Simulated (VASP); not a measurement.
# MgI2 in VASP: a series of runs, part 2 of 2

VASP 6.6.1. The steps go on from the part before.

## (3) Relaxation of cell and atoms, r2SCAN

POSCAR reads:

```
MgI2
1.0
    4.2065112264      0.0000000000      0.0000000000
   -2.1032556132      3.6429455834      0.0000000000
    0.0000000000      0.0000000000     30.4147164568
Mg I
1 2
Direct
    0.0000000000      0.0000000000      0.2959093836
    0.3333333333      0.6666666667      0.3509081060
    0.6666666667      0.3333333333      0.2409106613
```

INCAR.step1 reads:

```
PREC = Accurate
ENCUT = 550
ISMEAR = -1
SIGMA = 0.02
LREAL = False
LASPH = True
NELM = 120
LDIPOL = True
IDIPOL = 3
DIPOL = 0.5 0.5 0.296
GGA = PE
ALGO = Normal
EDIFF = 1E-5
LWAVE = True
LCHARG = False
GGA_COMPAT = False
IBRION = 2
ISIF = 3
EDIFFG = -0.005
NELMIN = 4
NSW = 100
NELMDL = -8
LATTICE_CONSTRAINTS = .TRUE. .TRUE. .FALSE.
```

INCAR.step2 reads:

```
PREC = Accurate
ENCUT = 550
EDIFF = 1E-7
ISMEAR = -1
SIGMA = 0.02
LREAL = False
LASPH = True
NELM = 120
ALGO = Normal
ISIF = 3
LWAVE = False
LCHARG = False
LDIPOL = True
IDIPOL = 3
DIPOL = 0.5 0.5 0.296
METAGGA = R2SCAN
LMIXTAU = True
IBRION = 2
NSW = 80
EDIFFG = -0.005
ISTART = 1
GGA_COMPAT = False
NELMIN = 4
LATTICE_CONSTRAINTS = .TRUE. .TRUE. .FALSE.
```

KPOINTS reads:

```
regular mesh
0
Gamma
  6 6 1
```

Potentials or basis: VASP PAW PBE potentials, release 64 (Mg, I).

Run with:

```sh
$ cat potpaw_PBE.64/Mg/POTCAR potpaw_PBE.64/I/POTCAR > POTCAR
$ cp INCAR.step1 INCAR
$ mpirun -np 1 vasp_std > vasp.out
$ cp INCAR.step2 INCAR
$ mpirun -np 1 vasp_std > vasp.out
```

OUTCAR:

```text
PREC = Accurate
   ENCUT = 550
   EDIFF = 1E-7
   ISMEAR = -1
   LREAL = False
   LASPH = True
   NELM = 120
   ISIF = 3
   METAGGA = R2SCAN
   IBRION = 2
   NSW = 80
   EDIFFG = -0.005
   ISTART = 1
   NELMIN = 4

 ion  position               nearest neighbor table
   1  0.000  0.000  0.296-   3 2.95   3 2.95   3 2.95   2 2.95   2 2.95   2 2.95
   2  0.333  0.667  0.351-   1 2.95   1 2.95   1 2.95
   3  0.667  0.333  0.241-   1 2.95   1 2.95   1 2.95

  LATTYP: Found a hexagonal cell.
 ALAT       =     4.2065112264
 C/A-ratio  =     7.2303899407

  Lattice vectors:

 A1 = (   4.2065112264,   0.0000000000,   0.0000000000)
 A2 = (  -2.1032556132,   3.6429455834,   0.0000000000)
 A3 = (   0.0000000000,   0.0000000000,  30.4147164568)

Analysis of symmetry for initial positions (statically):
=====================================================================
 Subroutine PRICEL returns:
 Original cell was already a primitive cell.

 Routine SETGRP: Setting up the symmetry group for a
 hexagonal supercell.

 Subroutine GETGRP returns: Found 12 space group operations
 (whereof  6 operations were pure point group operations)
 out of a pool of 24 trial point group operations.

The static configuration has the point symmetry C_3v.
 The point group associated with its full space group is D_3d.

Analysis of symmetry for dynamics (positions and initial velocities):
=====================================================================
 Subroutine PRICEL returns:
 Original cell was already a primitive cell.

 Routine SETGRP: Setting up the symmetry group for a
 hexagonal supercell.

 Subroutine GETGRP returns: Found 12 space group operations
 (whereof  6 operations were pure point group operations)
 out of a pool of 24 trial point group operations.

The dynamic configuration has the point symmetry C_3v.
 The point group associated with its full space group is D_3d.

 Subroutine INISYM returns: Found 12 space group operations
 (whereof  6 operations are pure point group operations),
 and found     1 'primitive' translations

----------------------------------------------------------------------------------------

                                     Primitive cell

  volume of cell :     466.0779

  direct lattice vectors                    reciprocal lattice vectors
     4.206511226  0.000000000  0.000000000     0.237726692  0.137251570  0.000000000
    -2.103255613  3.642945583  0.000000000     0.000000000  0.274503140  0.000000000
     0.000000000  0.000000000 30.414716457     0.000000000  0.000000000  0.032878820

  length of vectors
     4.206511226  4.206511226 30.414716457     0.274503140  0.274503140  0.032878820

  position of ions in fractional coordinates (direct lattice)
     0.000000000  0.000000000  0.295909384
     0.333333333  0.666666667  0.350908106
     0.666666667  0.333333333  0.240910661

  ion indices of the primitive-cell ions
   primitive index   ion index
                 1           1
                 2           2
[... 66 lines left out ...]
   NELECT =      16.0000    total number of electrons
   NUPDOWN=      -1.0000    fix difference up-down
   EMIN   =  10.00;   EMAX   =-10.00  energy-range for DOS
   EFERMI =   0.00;   METHOD = LEGACY
   ISMEAR =    -1;   SIGMA  =   0.02  broadening in eV -4-tet -1-fermi 0-gaus
   EFERMI_NEDOS =   21; number of points for ismear=-14 and -15
   IALGO  =     38    algorithm
   IMIX   =      4    mixing-type and parameters
     AMIX     =   0.40;   BMIX     =  1.00
     AMIX_MAG =   1.60;   BMIX_MAG =  1.00
  volume/ion in A,a.u.               =     155.36      1048.42
  Fermi-wavevector in a.u.,A,eV,Ry     =   0.532062  1.005451  3.851668  0.283090
  Thomas-Fermi vector in A             =   1.555374
   LORBIT       =      0    0 simple, 1 ext, 2 COOP (PROOUT), +10 PAW based schemes
   METAGGA = R2SCAN    functional components
   LHFCALC =     F    Hartree Fock is set to
   AEXX    =    0.0000 exact exchange contribution
   IVDW    =     0    specifies the selected vdW correction
   LEPSILON=     F    determine dielectric tensor
   LRPA    =     F    only Hartree local field effects (RPA)
 conjugate gradient relaxation of ions
 non-spin polarized calculation
  energy-cutoff  :      550.00
  volume of cell :      466.08
 maximum number of plane-waves:     13682
   NGX = 17   NGY = 17   NGZ =117

 dipolmoment           0.000000      0.000000      0.000000 electrons x Angstroem

--------------------------------------- Ionic step        1  -------------------------------------------

 number of electron      15.9999998 magnetization

 Free energy of the ion-electron system (eV)
  ---------------------------------------------------
  ext. energy  EPLUGINS =         0.00000000
  ---------------------------------------------------
  free energy    TOTEN  =       -56.89689589 eV

  energy without entropy =      -56.89689589  energy(sigma->0) =      -56.89689589

------------------------ aborting loop because EDIFF is reached ----------------------------------------

  FORCE on cell =-STRESS in cart. coord.  units (eV):
  Direction    XX          YY          ZZ          XY          YZ          ZX
  --------------------------------------------------------------------------------------
  -------------------------------------------------------------------------------------
  Total       -0.3629106     -0.3629106     -0.3134192      0.0000000      0.0000000      0.0000000
  in kB       -1.2475323     -1.2475323     -1.0774017      0.0000000      0.0000000      0.0000000
  external PRESSURE =      -1.1908221 kB  Pullay stress =       0.0000000 kB
[... 100 lines left out ...]
 number of electron      15.9999999 magnetization

------------------------ aborting loop because EDIFF is reached ----------------------------------------

 vacuum level on the upper side and lower side of the slab       (xc-potential included)        -0.003        -0.003

  FORCE on cell =-STRESS in cart. coord.  units (eV):
  Direction    XX          YY          ZZ          XY          YZ          ZX
  --------------------------------------------------------------------------------------
  -------------------------------------------------------------------------------------
  Total        0.0158855      0.0158855     -0.0601670      0.0000000      0.0000000     -0.0000000
  in kB        0.0553800      0.0553800     -0.2097540      0.0000000      0.0000000     -0.0000000
  external PRESSURE =      -0.0329980 kB  Pullay stress =       0.0000000 kB
[... 61 lines left out ...]
--------------------------------------- Ionic step        6  -------------------------------------------

 number of electron      16.0000000 magnetization

 dipolmoment           0.000000      0.000000     -0.000000 electrons x Angstroem

 Free energy of the ion-electron system (eV)
  ---------------------------------------------------
  ext. energy  EPLUGINS =         0.00000000
  ---------------------------------------------------
  free energy    TOTEN  =       -56.90000143 eV

  energy without entropy =      -56.90000143  energy(sigma->0) =      -56.90000143

 E-fermi :  -4.3872     XC(G=0):  -2.0887

 val. band max:       -4.8439240973   @ k =   0.0000   0.0000   0.0000
 cond. band min:      -0.5719667843   @ k =   0.5000   0.0000   0.0000
 fundamental gap:      4.2719573130
 Fermi energy:        -4.3872130660

 k-point     1 :       0.0000    0.0000    0.0000
  band No.  band energies     occupation
      1     -17.0149      2.00000
      2     -16.4516      2.00000
      3      -7.7621      2.00000
      4      -5.4456      2.00000
      5      -5.1408      2.00000
      6      -5.1408      2.00000
      7      -4.8439      2.00000
      8      -4.8439      2.00000
      9       0.0352      0.00000
     10       0.7743      0.00000
     11       1.9066      0.00000
     12       1.9248      0.00000
[... 78 lines left out ...]
      1     -16.1872      2.00000
      2     -16.1872      2.00000
      3      -7.9151      2.00000
      4      -7.2545      2.00000
      5      -7.2545      2.00000
      6      -6.7284      2.00000
      7      -5.5674      2.00000
      8      -5.5674      2.00000
      9       0.2633      0.00000
     10       2.3482      0.00000
     11       2.3482      0.00000
     12       3.8104      0.00000

------------------------ aborting loop because EDIFF is reached ----------------------------------------

 vacuum level on the upper side and lower side of the slab       (xc-potential included)         0.006         0.009

  FORCE on cell =-STRESS in cart. coord.  units (eV):
  Direction    XX          YY          ZZ          XY          YZ          ZX
  --------------------------------------------------------------------------------------
  -------------------------------------------------------------------------------------
  Total        0.0077515      0.0077515     -0.0203545     -0.0000000     -0.0000000     -0.0000000
  in kB        0.0269897      0.0269897     -0.0708714     -0.0000000     -0.0000000     -0.0000000
  external PRESSURE =      -0.0056306 kB  Pullay stress =       0.0000000 kB
[... 18 lines left out ...]
  FREE ENERGIE OF THE ION-ELECTRON SYSTEM (eV)
  ---------------------------------------------------
  free  energy   TOTEN  =       -56.9000014280 eV

  energy  without entropy=      -56.9000014280  energy(sigma->0) =      -56.90000143

 reached required accuracy - stopping structural energy minimisation

 vacuum level on the upper side and lower side of the slab         1.932         1.934
```

It took 57 min on 1 thread of Intel Xeon Platinum 8259CL at 2.50GHz (Skylake/Cascade Lake), shared host; peak memory 0.73 GiB.

What came out:

| Item | Value |
| --- | --- |
| Free energy | -56.9000 eV |
| Relaxed cell | a = 4.180 Å, b = 4.180 Å, c = 30.415 Å, α = 90.00°, β = 90.00°, γ = 120.00° |
| Space group after relaxing (to 0.1 Å) | P-3m1 (No. 164) |
| Energy gained by relaxing | 1.0 meV/atom |
| Ionic steps | 6 |
| Band gap on the k mesh | 4.27 eV (least direct gap 4.71 eV) |

Forces on the atoms (eV/Å):
```
Mg   0.000  0.000  0.000
I    0.000  0.000 -0.002
I    0.000  0.000  0.002
```

Step by step:
```tsv
step	energy change (eV)	largest force (eV/Å)	pressure (GPa)	volume (Å³)
1	0.0000	0.0900	-0.12	466.08
2	-0.0030	0.0270	-0.02	460.65
3	-0.0030	0.0156	-0.01	459.70
4	-0.0030	0.0140	0.00	459.58
5	-0.0031	0.0111	0.00	459.72
6	-0.0031	0.0022	0.00	460.15
```

Final structure:
```xyz
3
Lattice="4.1797 0.0000 0.0000 -2.0898 3.6197 0.0000 0.0000 0.0000 30.4147" Properties=species:S:1:pos:R:3 pbc="T T T"
Mg    0.0000    0.0000    9.0000
I     0.0000    2.4131   10.6644
I     2.0898    1.2066    7.3356
```

Caveat: the relaxation moved the vacuum too, so the length across it says nothing of the material; the PAW data sets were made with another functional, which shifts forces and pressure a little; spin-orbit coupling is left out, which moves the levels of the heavy elements.
